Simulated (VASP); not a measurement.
# NiO: single point with PBE

**The experiment to reproduce.**

“Local correlations, non-local screening, multiplets, and band formation in NiO”, 2012, arxiv:1210.6675 quotes, for a bulk crystal of NiO: band gap 4.3 eV.

NiO:

```
Ni O
1.0
     0.00000    2.07963    2.07963
     2.07963    0.00000    2.07963
     2.07963    2.07963    0.00000
Ni O
1 1
Direct
  0.00000 0.00000 0.00000
  0.50000 0.50000 0.50000
```

| Quantity | Value |
| --- | --- |
| Program | VASP 6.6.1 |
| Task | single point |
| Functional | PBE |
| Potentials or basis | VASP PAW PBE potentials, release 64 (Ni, O) |
| Cutoff | 520 eV |
| k mesh | 14 × 14 × 14 |
| Occupations | gaussian, width 0.05 eV |
| Spin | no spin polarisation |

```json
{
 "Pressure": "0.1 GPa",
 "Band gap on the k mesh": "zero (band 8 reaches 9.36 eV, above the bottom of band 9 at 6.49 eV)"
}
```

Levels at points of the mesh, in eV from the Fermi level:
```tsv
k point	band 5	band 6	band 7	band 8	band 9	band 10	band 11	band 12
(0.00, 0.00, 0.00)	-1.86	-1.86	-1.86	-1.53	-1.53	1.74	17.93	19.24
(0.50, 0.00, 0.00)	-1.02	-1.02	-0.64	1.34	1.34	5.73	10.22	14.32
(0.50, 0.50, 0.00)	-2.85	-1.13	-0.75	-0.75	-0.59	6.55	10.67	12.56
```

Wall time 16 s on 1 thread of Intel(R) Xeon(R) Platinum 8488C (Sapphire Rapids) (shared host), peak memory 0.16 GiB.

A measured gap of NiO is 4.3 eV (quoted in “Local correlations, non-local screening, multiplets, and band formation in NiO”, 2012, arxiv:1210.6675); the calculated 0.00 eV misses it by -4.30 eV. So large a miss can be the level of theory's own, or it may mean another phase, state or a wrong row. The value is that of PBE on a finite k mesh, which can miss the band edges, without temperature or zero-point motion. Semilocal functionals fall short of measured gaps as a rule.

Caveat: the run has no spin polarisation; semilocal functionals often make such compounds metallic where correlation or magnetic order opens a gap, which also shifts bond lengths. Spin polarisation is off, so any magnetic state and its effect on volume and gap are missing.
